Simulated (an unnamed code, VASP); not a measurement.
**One calculation of AlSi16, two programs**

```
Si Al
1.0
     0.00000    5.43000    5.43000
     5.43000    0.00000    5.43000
     5.43000    5.43000    0.00000
Si Al
16 1
Cartesian
  0.0082 -0.0067 -0.0106
  1.3394 1.3630 1.3592
  2.6650 2.7662 -0.0461
  4.0685 4.0918 1.3590
  2.6656 -0.0421 2.7624
  4.0683 1.3631 4.0886
  5.4736 2.7659 2.7627
  6.7832 4.0786 4.0740
  0.0103 2.7340 2.7301
  1.3522 4.0799 4.0746
  2.6979 5.4217 2.7297
  4.0692 6.7925 4.0582
  2.6970 2.7345 5.4169
  4.0689 4.0616 6.7885
  5.4722 5.3891 5.3857
  6.7997 6.7927 6.7884
  4.0685 6.7931 6.7892
```

Alike in both runs: functional LDA; k mesh 2 × 2 × 2; occupations gaussian, width 0.05 eV; collinear spin.

The unnamed code relaxed the structure, and its values are those at the end. VASP's run is a single point on that final structure, the one shown.

```csv
,VASP,unnamed code
version,VASP 6.6.1,unnamed code
potentials or method,"VASP PAW LDA potentials, release 64 (Si, Al), cutoff 520 eV","scalar-relativistic, plane waves, PAW"
valence electrons in the cell,67,67
```

```csv
,VASP,unnamed code,unnamed code less VASP
rms of the force components (eV/Å),0.007,0.007,+0.0003
net moment per atom (μB),0.00,0.00,0.000
```

LDA's correlation is that of Perdew and Zunger in VASP and of Perdew and Wang (1992) in the unnamed code. The unnamed code's warnings: seeded moment not kept.

The k mesh is coarse, so the values compare programs but aren't converged.

Run times:

|  | unnamed code | VASP |
| --- | --- | --- |
| wall time | 42 s | not given |
| run on | 2 threads | 1 core |
| processor | Arm Neoverse V1 | Intel Xeon 6975P-C (Granite Rapids) |
| launch command | `dft run input.yaml --threads 2 --pin off --max-ram 5120MiB --backend cpu --events-out ev --progress --plain --runs-dir out` | `mpirun -np 1 vasp_std > vasp.out` |

Each time is that of a single run on a host shared with other jobs, which can slow it. The unnamed code's time covers its whole relaxation, of 5 steps. The unnamed code was a development build.
